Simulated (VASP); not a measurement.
# Pb (C2/m) in VASP: a series of runs

Aim: see how the results for Pb move with the level of theory and the settings. Levels: r2SCAN, PBE0, HSE06. Tasks: single point.

All numbers are computed with VASP 6.6.1; they aren't measurements. Logs are shortened: lines on timing, memory, paths and dates and some standing lists are left out, and cuts for length are marked.

## Step 1: The cell of the first run

The structure is monoclinic, space group C2/m (No. 12). Conventional cell: a = 6.157 Å, b = 3.547 Å, c = 6.537 Å, α = 90.00°, β = 109.14°, γ = 90.00°. Within 4.4 Å of Pb (site symmetry m) lie 10 Pb at 3.38 to 3.55 Å.

## Step 2: Single point, r2SCAN

Input file POSCAR:

```
Pb
1.0
    3.0785930676     -1.7733531272      0.0000000000
    3.0785930676      1.7733531272      0.0000000000
   -2.1433008646      0.0000000000      6.1754343928
Pb
2
Direct
    0.9085084100      0.9085084100      0.7262922000
    0.0914915900      0.0914915900      0.2737078000
```

Input file INCAR.step1:

```
SYSTEM = Pb
  ALGO = Normal
  EDIFF = 1E-4
  ENCUT = 520
  GGA = PE
  ISMEAR = -1
  LASPH = .TRUE.
  LCHARG = .FALSE.
  LREAL = .FALSE.
  LWAVE = .TRUE.
  NBANDS = 21
  NELM = 80
  PREC = Accurate
  SIGMA = 0.05
```

Input file INCAR.step2:

```
SYSTEM = Pb
  ALGO = Normal
  EDIFF = 1E-7
  ENCUT = 520
  ISIF = 2
  ISMEAR = -1
  ISTART = 1
  LASPH = .TRUE.
  LCHARG = .TRUE.
  LELF = .TRUE.
  LMIXTAU = .TRUE.
  LREAL = .FALSE.
  LVHAR = .TRUE.
  LWAVE = .FALSE.
  METAGGA = R2SCAN
  NBANDS = 21
  NELM = 80
  PREC = Accurate
  SIGMA = 0.05
```

Input file KPOINTS:

```
k-points
0
G
  9 9 5
  0 0 0
```

Potentials or basis: VASP PAW PBE potentials, release 64 (Pb_d).

Run with:

```sh
> cat potpaw_PBE.64/Pb_d/POTCAR > POTCAR
> cp INCAR.step1 INCAR
> mpirun -np 1 vasp_std > vasp.out
> cp INCAR.step2 INCAR
> mpirun -np 1 vasp_std > vasp.out
```

OUTCAR:

```text
SYSTEM = Pb
   EDIFF = 1E-7
   ENCUT = 520
   ISIF = 2
   ISMEAR = -1
   ISTART = 1
   LASPH = .TRUE.
   LREAL = .FALSE.
   METAGGA = R2SCAN
   NELM = 80
   PREC = Accurate

 ion  position               nearest neighbor table
   1  0.909  0.909  0.726-   2 3.38   2 3.45   2 3.45   2 3.49
   2  0.091  0.091  0.274-   1 3.38   1 3.45   1 3.45   1 3.49

  LATTYP: Found a base centered monoclinic cell.
 ALAT       =     6.1571861352
 B/A-ratio  =     0.5760271294
 C/A-ratio  =     1.0616534713
 COS(beta)  =    -0.3278823751

  Lattice vectors:

 A1 = (   3.0785930676,  -1.7733531272,   0.0000000000)
 A2 = (   3.0785930676,   1.7733531272,   0.0000000000)
 A3 = (  -2.1433008646,   0.0000000000,   6.1754343928)

Analysis of symmetry for initial positions (statically):
=====================================================================
 Subroutine PRICEL returns:
 Original cell was already a primitive cell.

 Routine SETGRP: Setting up the symmetry group for a
 base centered monoclinic supercell.

 Subroutine GETGRP returns: Found  4 space group operations
 (whereof  4 operations were pure point group operations)
 out of a pool of  4 trial point group operations.

The static configuration has the point symmetry C_2h.

Analysis of symmetry for dynamics (positions and initial velocities):
=====================================================================
 Subroutine PRICEL returns:
 Original cell was already a primitive cell.

 Routine SETGRP: Setting up the symmetry group for a
 base centered monoclinic supercell.

 Subroutine GETGRP returns: Found  4 space group operations
 (whereof  4 operations were pure point group operations)
 out of a pool of  4 trial point group operations.

The dynamic configuration has the point symmetry C_2h.

 Subroutine INISYM returns: Found  4 space group operations
 (whereof  4 operations are pure point group operations),
 and found     1 'primitive' translations

----------------------------------------------------------------------------------------

                                     Primitive cell

  volume of cell :      67.4287

  direct lattice vectors                    reciprocal lattice vectors
     3.078593068 -1.773353127  0.000000000     0.162411851 -0.281951740  0.056368093
     3.078593068  1.773353127  0.000000000     0.162411851  0.281951740  0.056368093
    -2.143300865  0.000000000  6.175434393     0.000000000  0.000000000  0.161931928

  length of vectors
     3.552818119  3.552818119  6.536798034     0.330229852  0.330229852  0.161931928

  position of ions in fractional coordinates (direct lattice)
     0.908508410  0.908508410  0.726292200
     0.091491590  0.091491590  0.273707800

  ion indices of the primitive-cell ions
   primitive index   ion index
                 1           1
                 2           2

----------------------------------------------------------------------------------------

 KPOINTS: k-points

Automatic generation of k-mesh.
 Grid dimensions read from file:
 generate k-points for:    9    9    5

 Generating k-lattice:

  Cartesian coordinates                     Fractional coordinates (reciprocal lattice)
     0.018045761 -0.031327971  0.006263121     0.111111111  0.000000000 -0.000000000
     0.018045761  0.031327971  0.006263121     0.000000000  0.111111111 -0.000000000
     0.000000000  0.000000000  0.032386386     0.000000000  0.000000000  0.200000000

  Length of vectors
     0.036692206  0.036692206  0.032386386

  Shift w.r.t. Gamma in fractional coordinates (k-lattice)
     0.000000000  0.000000000  0.000000000

 Subroutine IBZKPT returns following result:
 ===========================================

 Found    115 irreducible k-points:

 Following reciprocal coordinates:
            Coordinates               Weight
  0.000000  0.000000  0.000000      1.000000
  0.111111  0.000000 -0.000000      4.000000
  0.222222  0.000000  0.000000      4.000000
  0.333333  0.000000 -0.000000      4.000000
  0.444444  0.000000  0.000000      4.000000
  0.111111  0.111111 -0.000000      2.000000
[... 16 lines left out ...]
 -0.333333  0.333333  0.000000      2.000000
  0.444444  0.444444  0.000000      2.000000
 [... further k-points ...]
   k-points           NKPTS =    115   k-points in BZ     NKDIM =    115   number of bands    NBANDS=     21
   number of dos      NEDOS =    301   number of ions     NIONS =      2
   total plane-waves  NPLWV =  39200
   dimension x,y,z NGX =    28 NGY =   28 NGZ =   50
   dimension x,y,z NGXF=    56 NGYF=   56 NGZF=  100
   ions per type =               2
   NGX,Y,Z   is equivalent  to a cutoff of  13.10, 13.10, 12.72 a.u.
   NGXF,Y,Z  is equivalent  to a cutoff of  26.20, 26.20, 25.43 a.u.
 SYSTEM =  Pb
   PREC   = accura    normal or accurate (medium, high low for compatibility)
   ISTART =      1    job   : 0-new  1-cont  2-samecut
   ICHARG =      0    charge: 1-file 2-atom 10-const
   ISPIN  =      1    spin polarized calculation?
   LNONCOLLINEAR =      F non collinear calculations
   LSORBIT =      F    spin-orbit coupling
   LASPH  =      T    aspherical Exc in radial PAW
   ENCUT  =  520.0 eV  38.22 Ry    6.18 a.u.   6.61  6.61 12.15*2*pi/ulx,y,z
   NELM   =     80;   NELMIN=  2; NELMDL=  0     # of ELM steps
   EDIFF  = 0.1E-06   stopping-criterion for ELM
   LREAL  =      F    real-space projection
   EDIFFG = 0.1E-05   stopping-criterion for IOM
   NSW    =      0    number of steps for IOM
   IBRION =     -1    ionic relax: 0-MD 1-quasi-New 2-CG
   NFREE  =      0    steps in history (QN), initial steepest desc. (CG)
   ISIF   =      2    stress and relaxation
   ISYM   =      2    0-nonsym 1-usesym 2-fastsym
   POTIM  = 0.5000    time-step for ionic-motion
   TEBEG  =    0.0;   TEEND  =   0.0 temperature during run
   PSTRESS=    0.0 pullay stress
   NELECT =      28.0000    total number of electrons
   NUPDOWN=      -1.0000    fix difference up-down
   EMIN   =  10.00;   EMAX   =-10.00  energy-range for DOS
   EFERMI =   0.00;   METHOD = LEGACY
   ISMEAR =    -1;   SIGMA  =   0.05  broadening in eV -4-tet -1-fermi 0-gaus
   EFERMI_NEDOS =   21; number of points for ismear=-14 and -15
   IALGO  =     38    algorithm
   IMIX   =      4    mixing-type and parameters
     AMIX     =   0.40;   BMIX     =  1.00
     AMIX_MAG =   1.60;   BMIX_MAG =  1.00
  volume/ion in A,a.u.               =      33.71       227.52
  Fermi-wavevector in a.u.,A,eV,Ry     =   1.221366  2.308047 20.296286  1.491735
  Thomas-Fermi vector in A             =   2.356551
   LORBIT       =      0    0 simple, 1 ext, 2 COOP (PROOUT), +10 PAW based schemes
   METAGGA = R2SCAN    functional components
   LHFCALC =     F    Hartree Fock is set to
   AEXX    =    0.0000 exact exchange contribution
   IVDW    =     0    specifies the selected vdW correction
   LEPSILON=     F    determine dielectric tensor
   LRPA    =     F    only Hartree local field effects (RPA)
 non-spin polarized calculation
  energy-cutoff  :      520.00
  volume of cell :       67.43
 maximum number of plane-waves:      1850
   NGX = 13   NGY = 13   NGZ = 25

 number of electron      28.0000006 magnetization

 Free energy of the ion-electron system (eV)
  ---------------------------------------------------
  ext. energy  EPLUGINS =         0.00000000
  ---------------------------------------------------
  free energy    TOTEN  =      -112.45751178 eV

  energy without entropy =     -112.44920840  energy(sigma->0) =     -112.45336009

 E-fermi :   6.0136     XC(G=0): -10.3191

 val. band max:        6.0068196081   @ k =  -0.3333  -0.3333   0.2000
 cond. band min:       6.0834831578   @ k =  -0.3333  -0.4444   0.4000
 fundamental gap:      0.0766635497
 Fermi energy:         6.0135783216

 k-point     1 :       0.0000    0.0000    0.0000
  band No.  band energies     occupation
      1     -11.6993      2.00000
      2     -11.5884      2.00000
      3     -11.5881      2.00000
      4     -11.5853      2.00000
      5     -11.5851      2.00000
      6     -11.5646      2.00000
[... 13 lines left out ...]
     20      15.7267      0.00000
     21      16.5897      0.00000

 k-point     2 :       0.1111    0.0000   -0.0000
  band No.  band energies     occupation
      1     -11.6891      2.00000
      2     -11.6013      2.00000
      3     -11.5918      2.00000
      4     -11.5648      2.00000
      5     -11.5612      2.00000
      6     -11.5361      2.00000
[... 13 lines left out ...]
     20      15.8339      0.00000
     21      16.6658      0.00000

 k-point     3 :       0.2222    0.0000    0.0000
  band No.  band energies     occupation
      1     -11.6718      2.00000
      2     -11.6271      2.00000
      3     -11.6078      2.00000
      4     -11.5464      2.00000
      5     -11.5207      2.00000
      6     -11.4990      2.00000
[... 13 lines left out ...]
     20      14.6934      0.00000
     21      15.9275      0.00000

 k-point     4 :       0.3333    0.0000   -0.0000
  band No.  band energies     occupation
      1     -11.6829      2.00000
      2     -11.6462      2.00000
      3     -11.6224      2.00000
      4     -11.5935      2.00000
      5     -11.5175      2.00000
      6     -11.4403      2.00000
[... 13 lines left out ...]
     20      14.0230      0.00000
     21      14.7183      0.00000

 k-point     5 :       0.4444    0.0000    0.0000
  band No.  band energies     occupation
      1     -11.7026      2.00000
      2     -11.6612      2.00000
      3     -11.6466      2.00000
      4     -11.6025      2.00000
      5     -11.5244      2.00000
      6     -11.4300      2.00000
[... 13 lines left out ...]
     20      13.7559      0.00000
     21      14.5822      0.00000
[... 382 lines left out ...]
     20      14.5326      0.00000
     21      14.8208      0.00000

 k-point    22 :      -0.4444    0.3333   -0.0000
  band No.  band energies     occupation
      1     -11.6719      2.00000
      2     -11.6260      2.00000
      3     -11.5794      2.00000
      4     -11.5584      2.00000
      5     -11.5248      2.00000
      6     -11.4578      2.00000
[... 13 lines left out ...]
     20      14.2249      0.00000
     21      15.9118      0.00000

 k-point    23 :      -0.3333    0.3333    0.0000
  band No.  band energies     occupation
      1     -11.6592      2.00000
      2     -11.6172      2.00000
      3     -11.5815      2.00000
      4     -11.4940      2.00000
      5     -11.4879      2.00000
      6     -11.4803      2.00000
[... 13 lines left out ...]
     20      14.7144      0.00000
     21      16.3911      0.00000

 k-point    24 :       0.4444    0.4444    0.0000
  band No.  band energies     occupation
      1     -11.7503      2.00000
      2     -11.6247      2.00000
      3     -11.6054      2.00000
      4     -11.5827      2.00000
      5     -11.5797      2.00000
      6     -11.4380      2.00000
[... 13 lines left out ...]
     20      13.6213      0.00000
     21      15.2928      0.00000

 [... further k-points ...]
[... 5 lines left out ...]
  --------------------------------------------------------------------------------------
  -------------------------------------------------------------------------------------
  Total       -0.7375004     -0.7347775     -0.8632413      0.0000000      0.0000000      0.0056767
  in kB      -17.5237806    -17.4590827    -20.5115176      0.0000000      0.0000000      0.1348854
  external PRESSURE =     -18.4981269 kB  Pullay stress =       0.0000000 kB

 VOLUME and BASIS-vectors are now :
 -----------------------------------------------------------------------------
  energy-cutoff  :      520.00
  volume of cell :       67.43
      direct lattice vectors                 reciprocal lattice vectors
     3.078593068 -1.773353127  0.000000000     0.162411851 -0.281951740  0.056368093
     3.078593068  1.773353127  0.000000000     0.162411851  0.281951740  0.056368093
    -2.143300865  0.000000000  6.175434393     0.000000000  0.000000000  0.161931928

 POSITION                                       TOTAL-FORCE (eV/Angst)
 -----------------------------------------------------------------------------------
      4.03719      0.00000      4.48517         0.024162      0.000000     -0.214977
     -0.02331      0.00000      1.69026        -0.024162      0.000000      0.214977
 -----------------------------------------------------------------------------------
    total drift:                                0.000000      0.000000     -0.000000

  FREE ENERGIE OF THE ION-ELECTRON SYSTEM (eV)
  ---------------------------------------------------
  free  energy   TOTEN  =      -112.4575117761 eV

  energy  without entropy=     -112.4492084020  energy(sigma->0) =     -112.45336009
```

Wall time 4.9 min (1 thread of Intel Xeon Platinum 8488C (Sapphire Rapids), shared host); peak memory 0.29 GiB.

Results:

```yaml
Free_energy: -112.4575 eV
Pressure: -1.8 GPa
Largest_force: 0.216 eV/Å
Band_gap_on_the_k_mesh: zero (bands 14 and 15 overlap by 7.67 eV)
```

Forces on the atoms (eV/Å):
```
Pb   0.024  0.000 -0.215
Pb  -0.024  0.000  0.215
```

Stress tensor (GPa, compression positive):
```
-1.75  0.00  0.01
 0.00 -1.75  0.00
 0.01  0.00 -2.05
```

Levels at points of the mesh, in eV from the Fermi level:
```tsv
k point	band 10	band 11	band 12	band 13	band 14	band 15	band 16	band 17	band 18	band 19
(0.00, 0.00, 0.00)	-17.42	-11.72	-8.67	-3.93	6.30	6.44	6.49	6.55	6.66	9.68
```

Caveat: the PAW data sets were made with another functional, which shifts forces and pressure a little; spin-orbit coupling is left out, which moves the levels of the heavy elements.

## Step 3: Single point, r2SCAN

This run uses another cell than the first one, of 34.36 Å³/atom.

Input file POSCAR:

```
Pb
1.0
    3.0982024693     -1.7846486746      0.0000000000
    3.0982024693      1.7846486746      0.0000000000
   -2.1569528306      0.0000000000      6.2147694303
Pb
2
Direct
    0.9085084100      0.9085084100      0.7262922000
    0.0914915900      0.0914915900      0.2737078000
```

Changes to INCAR.step1 since step 2:

```diff
@@ -11,3 +11,3 @@
   NBANDS = 21
-  NELM = 80
+  NELM = 100
   PREC = Accurate
```

Input file INCAR.step2:

```
SYSTEM = Pb
  ALGO = Normal
  EDIFF = 1E-6
  ENCUT = 520
  ISIF = 2
  ISMEAR = -1
  ISTART = 1
  LASPH = .TRUE.
  LCHARG = .FALSE.
  LMIXTAU = .TRUE.
  LREAL = .FALSE.
  LWAVE = .FALSE.
  METAGGA = R2SCAN
  NBANDS = 21
  NELM = 100
  PREC = Accurate
  SIGMA = 0.05
```

KPOINTS is that of step 2.

Potentials or basis: VASP PAW PBE potentials, release 64 (Pb_d).

Run with:

```sh
> cat potpaw_PBE.64/Pb_d/POTCAR > POTCAR
> cp INCAR.step1 INCAR
> mpirun -np 1 vasp_std > vasp.out
> cp INCAR.step2 INCAR
> mpirun -np 1 vasp_std > vasp.out
```

Wall time 4.8 min (1 thread of Intel Xeon Platinum 8488C (Sapphire Rapids), shared host); peak memory 0.29 GiB.

It converged, with:

```yaml
Free_energy: -112.4406 eV
Pressure: -2.5 GPa
Largest_force: 0.246 eV/Å
Band_gap_on_the_k_mesh: zero (bands 14 and 15 overlap by 7.52 eV)
```

Forces on the atoms (eV/Å):
```
Pb   0.024  0.000 -0.245
Pb  -0.024  0.000  0.245
```

Stress tensor (GPa, compression positive):
```
-2.36  0.00  0.01
 0.00 -2.36  0.00
 0.01  0.00 -2.68
```

Levels at points of the mesh, in eV from the Fermi level:
```csv
k point,band 11,band 12,band 13,band 14,band 15,band 16,band 17,band 18
"(0.00, 0.00, 0.00)",-11.61,-8.65,-3.85,6.18,6.31,6.36,6.41,6.53
```

Caveat: the PAW data sets were made with another functional, which shifts forces and pressure a little; spin-orbit coupling is left out, which moves the levels of the heavy elements.

(Part 1 of 2 ends here.)

The gap in the log of VASP goes by the Fermi energy; the results here count the filled bands.